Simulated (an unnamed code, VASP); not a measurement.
Two plane-wave programs on Ge

Contents of INCAR:

```
SYSTEM = Ge
PREC = Accurate
ENCUT = 520
EDIFF = 1E-6
ISMEAR = 0
SIGMA = 0.15
LREAL = .False.
LASPH = .True.
NELM = 60
ALGO = Normal
ISIF = 2
LWAVE = .False.
LCHARG = .False.
GGA = PS
NBANDS = 21
```

KPOINTS

```
regular mesh
0
Gamma
  14 14 14
  0 0 0
```

POSCAR

```
Ge
1.0
    0.0000000000      2.7580507500      2.8994892500
    2.7580507500      0.0000000000      2.8994892500
    2.7580507500      2.7580507500      0.0000000000
Ge
2
Direct
    0.5000000000      0.5000000000      0.5000000000
    0.7500000000      0.7500000000      0.7500000000
```

Input for the unnamed code:

```yaml
crystal:
  lattice:
    - [0.0, 2.75805075, 2.89948925]
    - [2.75805075, 0.0, 2.89948925]
    - [2.75805075, 2.75805075, 0.0]
  atoms:
    - { symbol: Ge, position: [0.5, 0.5, 0.5] }
    - { symbol: Ge, position: [0.75, 0.75, 0.75] }
basis:
  ecutwfc: 420
kpoints:
  mp_grid: { grid: [14, 14, 14] }
hamiltonian:
  xc: pbesol
scf:
  occupations: { method: gaussian, width: 0.15 }
output:
  forces: true
  stress: true
  eigenvalues: true
```

Change from the starting cell: strain -0.025 along x and y, +0.025 along z, atoms carried along.

Alike in both runs: task single point; functional PBEsol; k mesh 14 × 14 × 14; occupations gaussian, width 0.15 eV; no spin polarisation.

|  | VASP | unnamed code |
| --- | --- | --- |
| version | VASP 6.6.1 | unnamed code |
| potentials or method | VASP PAW PBE potentials, release 64 (Ge_d) | scalar-relativistic, plane waves, PAW |
| plane-wave cutoff (eV) | 520 | 420 |
| valence electrons in the cell | 28 | 28 |

The unnamed code gave:

| Item | Value |
| --- | --- |
| gap on the k mesh at the Fermi level (eV) | none |
| pressure (GPa) | 2.6 |
| traceless stress, the component that is largest in VASP (GPa) | -2.64 |

Task: What did VASP give for the same quantities?

Result: gap on the k mesh at the Fermi level (eV): none; pressure (GPa): 2.5; traceless stress, the component that is largest in VASP (GPa): -2.64.

VASP's potentials were made for PBE, not for PBEsol. A gap of «none» marks a metal or a gap that the smearing closes. With one functional, cell and mesh, what is left measures potentials, basis and numerics.

How long it took:

- unnamed code: 17 s of wall time on 1 thread of an Intel Xeon at 2.7 GHz, started by `dft run input.yaml --threads 1 --pin off --max-ram 2560MiB --backend cpu --events-out ev --progress --plain --runs-dir out`.

Each run was timed once on a host shared with other jobs, which can slow it. A time includes anything else that the run computed. The unnamed code was a development build. These times show the scale of the cost.
